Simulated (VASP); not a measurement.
# Mg (P6_3/mmc) in VASP: vibrations by perturbation theory with LDA

Aim: the vibrations by perturbation theory of Mg with LDA.

Program: VASP 6.6.1. These are calculated values, not measurements. Logs are shortened: lines on timing, memory, paths and dates and some standing lists are left out, and cuts for length are marked.

## 1. The cell of the first run

The structure is hexagonal, space group P6_3/mmc (No. 194). The conventional cell has a = 3.209 Å, b = 3.209 Å, c = 5.210 Å, α = 90.00°, β = 90.00°, γ = 120.00°. Mg (site symmetry -6m2) has 12 Mg at 3.20 to 3.21 Å within 4.2 Å.

## 2. Vibrations by perturbation theory, LDA

INCAR reads:

```
SYSTEM = Mg
ALGO = Normal ; EDIFF = 1E-8
ENCUT = 600 ; GGA_COMPAT = .False.
IBRION = 8 ; ISIF = 2
ISMEAR = -1 ; LASPH = .True.
LCHARG = .True. ; LREAL = .False.
LWAVE = .False. ; NELM = 120
NSW = 1 ; PREC = Accurate
SIGMA = 0.15
```

KPOINTS reads:

```
k-points
0
Gamma
  12 12 8
  0 0 0
```

POSCAR reads:

```
Mg
1.0
    3.2093000009      0.0000000000      0.0000000000
   -1.6046500005      2.7793353292      0.0000000000
    0.0000000000      0.0000000000      5.2103000000
Mg
2
Direct
    0.3333333333      0.6666666667      0.2500000000
    0.6666666667      0.3333333333      0.7500000000
```

Potentials or basis: VASP PAW LDA potentials, release 64 (Mg).

Launch:

```
$ cat potpaw_LDA.64/Mg/POTCAR > POTCAR
$ mpirun -np 1 vasp_std > vasp.out
```

OUTCAR:

```text
SYSTEM = Mg
   EDIFF = 1E-8
   ENCUT = 600
   IBRION = 8
   ISIF = 2
   ISMEAR = -1
   LASPH = .True.
   LREAL = .False.
   NELM = 120
   NSW = 1
   PREC = Accurate

 ion  position               nearest neighbor table
   1  0.333  0.667  0.250-   2 3.20   2 3.20   2 3.20   2 3.20   2 3.20   2 3.20
   2  0.667  0.333  0.750-   1 3.20   1 3.20   1 3.20   1 3.20   1 3.20   1 3.20

  LATTYP: Found a hexagonal cell.
 ALAT       =     3.2093000009
 C/A-ratio  =     1.6235004514

  Lattice vectors:

 A1 = (   3.2093000009,   0.0000000000,   0.0000000000)
 A2 = (  -1.6046500005,   2.7793353292,   0.0000000000)
 A3 = (   0.0000000000,   0.0000000000,   5.2103000000)

Analysis of symmetry for initial positions (statically):
=====================================================================
 Subroutine PRICEL returns:
 Original cell was already a primitive cell.

 Routine SETGRP: Setting up the symmetry group for a
 hexagonal supercell.

 Subroutine GETGRP returns: Found 24 space group operations
 (whereof 12 operations were pure point group operations)
 out of a pool of 24 trial point group operations.

The static configuration has the point symmetry D_3d.
 The point group associated with its full space group is D_6h.

Analysis of symmetry for dynamics (positions and initial velocities):
=====================================================================
 Subroutine PRICEL returns:
 Original cell was already a primitive cell.

 Routine SETGRP: Setting up the symmetry group for a
 hexagonal supercell.

 Subroutine GETGRP returns: Found 24 space group operations
 (whereof 12 operations were pure point group operations)
 out of a pool of 24 trial point group operations.

The dynamic configuration has the point symmetry D_3d.
 The point group associated with its full space group is D_6h.

 Subroutine INISYM returns: Found 24 space group operations
 (whereof 12 operations are pure point group operations),
 and found     1 'primitive' translations

----------------------------------------------------------------------------------------

                                     Primitive cell

  volume of cell :      46.4744

  direct lattice vectors                    reciprocal lattice vectors
     3.209300001  0.000000000  0.000000000     0.311594429  0.179899127  0.000000000
    -1.604650000  2.779335329  0.000000000     0.000000000  0.359798254  0.000000000
     0.000000000  0.000000000  5.210300000     0.000000000  0.000000000  0.191927528

  length of vectors
     3.209300001  3.209300001  5.210300000     0.359798254  0.359798254  0.191927528

  position of ions in fractional coordinates (direct lattice)
     0.333333333  0.666666667  0.250000000
     0.666666667  0.333333333  0.750000000

  ion indices of the primitive-cell ions
   primitive index   ion index
                 1           1
                 2           2

----------------------------------------------------------------------------------------

 KPOINTS: k-points

Automatic generation of k-mesh.
 Grid dimensions read from file:
 generate k-points for:   12   12    8

 Generating k-lattice:

  Cartesian coordinates                     Fractional coordinates (reciprocal lattice)
     0.025966202  0.014991594  0.000000000     0.083333333  0.000000000  0.000000000
     0.000000000  0.029983188  0.000000000     0.000000000  0.083333333  0.000000000
     0.000000000  0.000000000  0.023990941     0.000000000  0.000000000  0.125000000

  Length of vectors
     0.029983188  0.029983188  0.023990941

  Shift w.r.t. Gamma in fractional coordinates (k-lattice)
     0.000000000  0.000000000  0.000000000

 Subroutine IBZKPT returns following result:
 ===========================================

 Found     95 irreducible k-points:

 Following reciprocal coordinates:
            Coordinates               Weight
  0.000000  0.000000  0.000000      1.000000
  0.083333  0.000000  0.000000      6.000000
  0.166667  0.000000  0.000000      6.000000
  0.250000  0.000000  0.000000      6.000000
  0.333333  0.000000  0.000000      6.000000
  0.416667  0.000000  0.000000      6.000000
[... 16 lines left out ...]
  0.250000  0.000000  0.125000     12.000000
  0.333333  0.000000  0.125000     12.000000
 [... further k-points ...]
   k-points           NKPTS =     95   k-points in BZ     NKDIM =     95   number of bands    NBANDS=      6
   number of dos      NEDOS =    301   number of ions     NIONS =      2
   total plane-waves  NPLWV =  32928
   dimension x,y,z NGX =    28 NGY =   28 NGZ =   42
   dimension x,y,z NGXF=    56 NGYF=   56 NGZF=   84
   ions per type =               2
[... 15 lines left out ...]
   NSW    =      1    number of steps for IOM
   IBRION =      8    ionic relax: 0-MD 1-quasi-New 2-CG
   NFREE  =      0    steps in history (QN), initial steepest desc. (CG)
   ISIF   =      2    stress and relaxation
   ISYM   =      2    0-nonsym 1-usesym 2-fastsym
   POTIM  = 0.5000    time-step for ionic-motion
   TEBEG  =    0.0;   TEEND  =   0.0 temperature during run
   PSTRESS=    0.0 pullay stress
   NELECT =       4.0000    total number of electrons
   NUPDOWN=      -1.0000    fix difference up-down
   EMIN   =  10.00;   EMAX   =-10.00  energy-range for DOS
   EFERMI =   0.00;   METHOD = LEGACY
   ISMEAR =    -1;   SIGMA  =   0.15  broadening in eV -4-tet -1-fermi 0-gaus
   EFERMI_NEDOS =   21; number of points for ismear=-14 and -15
   IALGO  =     38    algorithm
   IMIX   =      4    mixing-type and parameters
     AMIX     =   0.40;   BMIX     =  1.00
     AMIX_MAG =   1.60;   BMIX_MAG =  1.00
  volume/ion in A,a.u.               =      23.24       156.81
  Fermi-wavevector in a.u.,A,eV,Ry     =   0.722809  1.365911  7.108401  0.522453
  Thomas-Fermi vector in A             =   1.812866
   LORBIT       =      0    0 simple, 1 ext, 2 COOP (PROOUT), +10 PAW based schemes
   GGA     = CA    functional components
   LHFCALC =     F    Hartree Fock is set to
   AEXX    =    0.0000 exact exchange contribution
   IVDW    =     0    specifies the selected vdW correction
   LEPSILON=     F    determine dielectric tensor
   LRPA    =     F    only Hartree local field effects (RPA)
 non-spin polarized calculation
  energy-cutoff  :      600.00
  volume of cell :       46.47
 maximum number of plane-waves:      1578
 NGX is ok and might be reduce to    28

--------------------------------------- Ionic step        1  -------------------------------------------

 number of electron       4.0000000 magnetization

 Free energy of the ion-electron system (eV)
  ---------------------------------------------------
  ext. energy  EPLUGINS =         0.00000000
  ---------------------------------------------------
  free energy    TOTEN  =        -3.61681327 eV

  energy without entropy =       -3.55170843  energy(sigma->0) =       -3.58426085

 E-fermi :   2.3892     XC(G=0):  -8.6406

 val. band max:        2.3870908547   @ k =   0.2500   0.0833   0.0000
 cond. band min:       2.4155389642   @ k =   0.3333   0.3333   0.3750
 fundamental gap:      0.0284481095
 Fermi energy:         2.3891885485

 k-point     1 :       0.0000    0.0000    0.0000
  band No.  band energies     occupation
      1      -4.4602      2.00000
      2       0.7785      1.99996
      3       1.1287      1.99955
      4      13.2342      0.00000
      5      13.2415      0.00000
      6      13.2484      0.00000
[... 199 lines left out ...]
 k-point    24 :       0.3333    0.0000    0.1250
  band No.  band energies     occupation
      1      -2.2322      2.00000
      2       1.7236      1.97662
      3       3.7812      0.00019
      4       4.6802      0.00000
      5       7.7647      0.00000
      6       9.6790      0.00000

 [... further k-points ...]

------------------------ aborting loop because EDIFF is reached ----------------------------------------

  FORCE on cell =-STRESS in cart. coord.  units (eV):
  Direction    XX          YY          ZZ          XY          YZ          ZX
  --------------------------------------------------------------------------------------
  -------------------------------------------------------------------------------------
  Total       -0.7464197     -0.7464197     -0.8781646      0.0000000     -0.0000000      0.0000000
  in kB      -25.7323648    -25.7323648    -30.2741873      0.0000000     -0.0000000      0.0000000
  external PRESSURE =     -27.2463056 kB  Pullay stress =       0.0000000 kB

 VOLUME and BASIS-vectors are now :
 -----------------------------------------------------------------------------
  energy-cutoff  :      600.00
  volume of cell :       46.47
      direct lattice vectors                 reciprocal lattice vectors
     3.209300001  0.000000000  0.000000000     0.311594429  0.179899127  0.000000000
    -1.604650000  2.779335329  0.000000000     0.000000000  0.359798254  0.000000000
     0.000000000  0.000000000  5.210300000     0.000000000  0.000000000  0.191927528

 POSITION                                       TOTAL-FORCE (eV/Angst)
 -----------------------------------------------------------------------------------
     -0.00000      1.85289      1.30258         0.000000      0.000000      0.000000
      1.60465      0.92645      3.90773        -0.000000     -0.000000      0.000000
 -----------------------------------------------------------------------------------
    total drift:                                0.000000     -0.000000      0.000000

  FREE ENERGIE OF THE ION-ELECTRON SYSTEM (eV)
  ---------------------------------------------------
  free  energy   TOTEN  =        -3.6168132743 eV

  energy  without entropy=       -3.5517084298  energy(sigma->0) =       -3.58426085

[... ionic steps 2 to 3 ...]

--------------------------------------- Ionic step        4  -------------------------------------------

------------------------ aborting loop because EDIFF is reached ----------------------------------------

[... ionic steps 5 to 5 ...]

--------------------------------------- Ionic step        6  -------------------------------------------

 Free energy of the ion-electron system (eV)
  ---------------------------------------------------
  ---------------------------------------------------
  free energy    TOTEN  =        -0.00402474 eV

  energy without entropy =       -0.00402474

------------------------ aborting loop because EDIFF is reached ----------------------------------------

 INTERNAL STRAIN TENSOR  FOR ION    1  DIRECTION 3   (eV/Angst):
 -----------------------------------------------------------------------------
     0.00216 -0.00000  0.00000
    -0.00000  0.00216 -0.00000
     0.00000 -0.00000 -0.00557

 INTERNAL STRAIN TENSOR FOR ION    2 for displacements in x,y,z  (eV/Angst):
          X           Y           Z          XY          YZ          ZX
  --------------------------------------------------------------------------------
  x    -0.00000     0.00000     0.00000     0.64682     0.00000     0.00000
  y     0.64682    -0.64682     0.00000     0.00000     0.00000     0.00000
  z     0.00000     0.00000    -0.00000    -0.00000     0.00000    -0.00000

 SECOND DERIVATIVES (NOT SYMMETRIZED)
 ------------------------------------
               1X          1Y          1Z          2X          2Y          2Z
  1X    -0.623431    0.000000    0.000000    0.623431   -0.000000    0.000000
  1Y     0.000000   -0.623431    0.000000   -0.000000    0.623431    0.000000
  1Z    -0.000000    0.000000   -2.280470    0.000000    0.000000    2.280470
  2X     0.623431   -0.000000    0.000000   -0.623431    0.000000    0.000000
  2Y    -0.000000    0.623431    0.000000    0.000000   -0.623431    0.000000
  2Z     0.000000    0.000000    2.280470   -0.000000    0.000000   -2.280470

 Eigenvectors and eigenvalues of the dynamical matrix
 ----------------------------------------------------

   1 f  =    6.772206 THz    42.551023 2PiTHz  225.896463 cm-1    28.007579 meV
             X         Y         Z           dx          dy          dz
     -0.000000  1.852890  1.302575    -0.000000    0.000000   -0.707107
      1.604650  0.926445  3.907725     0.000000   -0.000000    0.707107
[... 16 lines left out ...]
   5 f  =    0.000000 THz     0.000000 2PiTHz    0.000001 cm-1     0.000000 meV
             X         Y         Z           dx          dy          dz
     -0.000000  1.852890  1.302575     0.149497    0.689901   -0.041069
      1.604650  0.926445  3.907725     0.149497    0.689901   -0.041069

   6 f/i=    0.000000 THz     0.000000 2PiTHz    0.000001 cm-1     0.000000 meV
             X         Y         Z           dx          dy          dz
     -0.000000  1.852890  1.302575    -0.691089    0.149643   -0.001878
      1.604650  0.926445  3.907725    -0.691089    0.149643   -0.001878

--------------------------------------------------------------------------------------------------------

 ELASTIC MODULI CONTR FROM IONIC RELAXATION (kBar)
 Direction    XX          YY          ZZ          XY          YZ          ZX
 --------------------------------------------------------------------------------
 XX         -23.1351     23.1351     -0.0000      0.0000     -0.0000      0.0000
 YY          23.1351    -23.1351      0.0000      0.0000      0.0000     -0.0000
 ZZ          -0.0000      0.0000     -0.0000     -0.0000      0.0000     -0.0000
 XY           0.0000      0.0000     -0.0000    -23.1351      0.0000     -0.0000
 YZ          -0.0000      0.0000      0.0000      0.0000     -0.0000      0.0000
 ZX           0.0000     -0.0000     -0.0000     -0.0000      0.0000     -0.0000
 --------------------------------------------------------------------------------
```

Run time: 4.2 min. Hardware: 1 thread of Intel Xeon (Emerald Rapids), shared host; peak memory 0.4 GiB.

Results:

```yaml
Highest_phonon_frequency_at_Γ: 226 cm⁻¹
```

Phonon frequencies in cm⁻¹ (negative: imaginary):
```tsv
q point	frequencies
(0.000, 0.000, 0.000)	0 0 0 118 118 226
```

Caveat: the cell stands under pressure or tension, which shifts response properties.
